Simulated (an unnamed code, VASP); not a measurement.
## One calculation of K, two programs

The input POSCAR:

```
K
1.0
    8.2941704965      0.0000000000      0.0000000000
    0.0000000000      8.2941704965      0.0000000000
    0.0000000000      0.0000000000      8.2941704965
K
8
Direct
    0.0000000000      0.0000000000      0.0000000000
    0.5000000000      0.5000000000      0.5000000000
    0.2500000000      0.0000000000      0.5000000000
    0.7500000000      0.0000000000      0.5000000000
    0.5000000000      0.2500000000      0.0000000000
    0.5000000000      0.7500000000      0.0000000000
    0.0000000000      0.5000000000      0.2500000000
    0.0000000000      0.5000000000      0.7500000000
```

The input INCAR.step1:

```
ALGO = Normal ; EDIFF = 1E-4
ENCUT = 600 ; GGA = PE
ISMEAR = -1 ; LASPH = True
LCHARG = False ; LREAL = False
LWAVE = True ; NELM = 80
PREC = Accurate ; SIGMA = 0.1
```

Contents of INCAR.step2:

```
ALGO = Normal ; EDIFF = 1E-6
EDIFFG = -0.01 ; ENCUT = 600
IBRION = 2 ; ISIF = 3
ISMEAR = -1 ; ISTART = 1
LASPH = True ; LCHARG = False
LMIXTAU = True ; LREAL = False
LWAVE = False ; METAGGA = R2SCAN
NELM = 80 ; NSW = 80
PREC = Accurate ; SIGMA = 0.1
```

Contents of KPOINTS:

```
k-points
0
Gamma
  3 3 3
```

Input for the unnamed code:

```yaml
crystal:
  lattice:
    - [8.2941704965, 0.0, 0.0]
    - [0.0, 8.2941704965, 0.0]
    - [0.0, 0.0, 8.2941704965]
  atoms:
    - { symbol: K, position: [0.0, 0.0, 0.0] }
    - { symbol: K, position: [0.5, 0.5, 0.5] }
    - { symbol: K, position: [0.25, 0.0, 0.5] }
    - { symbol: K, position: [0.75, 0.0, 0.5] }
    - { symbol: K, position: [0.5, 0.25, 0.0] }
    - { symbol: K, position: [0.5, 0.75, 0.0] }
    - { symbol: K, position: [0.0, 0.5, 0.25] }
    - { symbol: K, position: [0.0, 0.5, 0.75] }
hamiltonian:
  xc: r2scan
  pseudopotentials:
    kind: paw
    paw:
      K: "pseudopotentials/K.paw"
basis:
  ecutwfc: 500
  fft_grid_basis: typed
kpoints:
  mp_grid: { grid: [3, 3, 3], shift: [0, 0, 0] }
magnetization:
  spin_polarized: false
scf:
  occupations: { method: fermi_dirac, width: 0.1 }
relax:
  max_steps: 60
  f_tol: 0.01
  cell: {}
```

Alike in both runs: task relaxation of cell and atoms; functional r2SCAN; k mesh 3 × 3 × 3; occupations fermi-dirac, width 0.1 eV; no spin polarisation.

|  | VASP | unnamed code |
| --- | --- | --- |
| version | VASP 6.6.1 | unnamed code |
| potentials or method | VASP PAW PBE potentials, release 64 (K_sv) | plane waves (500 eV) with PAW, scalar-relativistic |
| plane-wave cutoff (eV) | 600 | 500 |
| valence electrons in the cell | 72 | 72 |

|  | VASP | unnamed code | unnamed code less VASP |
| --- | --- | --- | --- |
| relaxed volume (Å³/atom) | 77.11 | 76.79 | -0.330 |
| relaxed length of the cell vector where the two differ most in proportion (Å) | 8.513 | 8.501 | -0.0122 |

VASP's potentials were made for PBE, not for r2SCAN.
